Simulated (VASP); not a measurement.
YSe: single point with LDA

YSe:

```xyz
2
Lattice="0.0000 2.7887 2.7887 2.8750 -0.0862 2.8750 2.8750 2.8750 -0.0862" Properties=species:S:1:pos:R:3 pbc="T T T"
Y     0.0000    0.0000    0.0000
Se    2.8750    2.7887    2.7888
```

This cell differs from its parent crystal: strain -0.0600 x Voigt [0, 0, 0, 1, 0, 0].

| Quantity | Value |
| --- | --- |
| Program | VASP 6.6.1 |
| Task | single point |
| Functional | LDA |
| Potentials or basis | VASP PAW LDA potentials, release 64 (Y_sv, Se) |
| Cutoff | 520 eV |
| k mesh | 14 × 14 × 14 |
| Occupations | gaussian, width 0.15 eV |
| Spin | no spin polarisation |
| Dipole correction | no |
| Further INCAR settings | ALGO = Fast; EDIFF = 1e-06; NBANDS = 16 |

```yaml
Pressure: -4.5 GPa
Band_gap_on_the_k_mesh: zero (an odd number of electrons rules out a gap without spin polarisation)
```

Stress tensor (GPa, compression positive):
```
-4.53  0.00  0.00
 0.00 -4.42  0.94
 0.00  0.94 -4.42
```

Levels at points of the mesh, in eV from the Fermi level:
| k point | band 6 | band 7 | band 8 | band 9 | band 10 | band 11 | band 12 | band 13 |
| --- | --- | --- | --- | --- | --- | --- | --- | --- |
| (0.00, 0.00, 0.00) | -3.09 | -2.96 | -2.78 | -0.47 | -0.30 | 0.08 | 0.57 | 0.59 |
| (0.50, 0.00, 0.00) | -6.76 | -5.02 | -4.80 | 1.68 | 2.14 | 2.15 | 2.77 | 5.28 |
| (0.00, 0.50, 0.00) | -6.80 | -4.80 | -4.53 | 1.78 | 1.85 | 2.35 | 2.42 | 5.51 |
| (0.50, 0.50, 0.00) | -5.37 | -3.81 | -3.80 | -2.10 | 1.60 | 2.22 | 3.10 | 3.21 |
| (0.00, 0.50, 0.50) | -5.37 | -4.02 | -3.57 | -2.11 | 1.67 | 2.38 | 3.12 | 3.12 |

It took 4.1 min on 1 thread of Oxide Virtual Turin-like Processor, on a shared host, peak memory 0.43 GiB.

Caveat: the cell differs from its parent crystal (strain -0.0600 x Voigt [0, 0, 0, 1, 0, 0]); the cell stands under tension; an odd number of electrons without spin polarisation forces a metal; a magnetic or distorted state may lie lower.
